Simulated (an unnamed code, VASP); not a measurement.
**One calculation of SnP4, two programs**

```
Sn P
1.0
    -3.03624    3.03624    3.03624
     3.03624   -3.03624    3.03624
     3.03624    3.03624   -3.03624
Sn P
1 4
Direct
  0.00000 0.00000 0.00000
  0.50000 0.50000 0.50000
  0.50000 0.00000 0.00000
  0.00000 0.00000 0.50000
  0.00000 0.50000 0.00000
```

Change from the starting cell: species swapped into the Hg4Pt type (Im-3m, No. 229).

Alike in both runs: functional PBE; k mesh 10 × 10 × 10; occupations gaussian, width 0.1 eV; no spin polarisation.

The unnamed code relaxed the structure, and its values are those at the end. VASP's run is a single point on that final structure, the one shown.

|  | VASP | unnamed code |
| --- | --- | --- |
| version | VASP 6.6.1 | unnamed code |
| potentials or method | VASP PAW PBE potentials, release 64 (Sn_d, P) | scalar-relativistic, plane waves, PAW |
| plane-wave cutoff (eV) | 520 | 420 |
| valence electrons in the cell | 34 | 34 |

|  | VASP | unnamed code | unnamed code less VASP |
| --- | --- | --- | --- |
| gap on the k mesh at the Fermi level (eV) | none | none | - |
| pressure (GPa) | -0.1 | 0.0 | +0.06 |

A gap of «none» marks a metal or a gap that the smearing closes.

How long it took:

|  | unnamed code | VASP |
| --- | --- | --- |
| wall time | 75 s | not given |
| run on | 1 thread | 1 core |
| processor | Intel Xeon at 2.5 GHz (Skylake/Cascade Lake) | AMD EPYC 9R45 (Zen 5) |
| launch command | `dft run input.yaml --threads 1 --pin off --max-ram 2560MiB --backend cpu --events-out ev --progress --plain --runs-dir out` | `mpirun -np 1 vasp_std > vasp.out` |

Each run was timed once on a host shared with other jobs, which can slow it. The unnamed code's time covers its whole relaxation, of 4 steps. The unnamed code was a development build. These times show the scale of the cost.
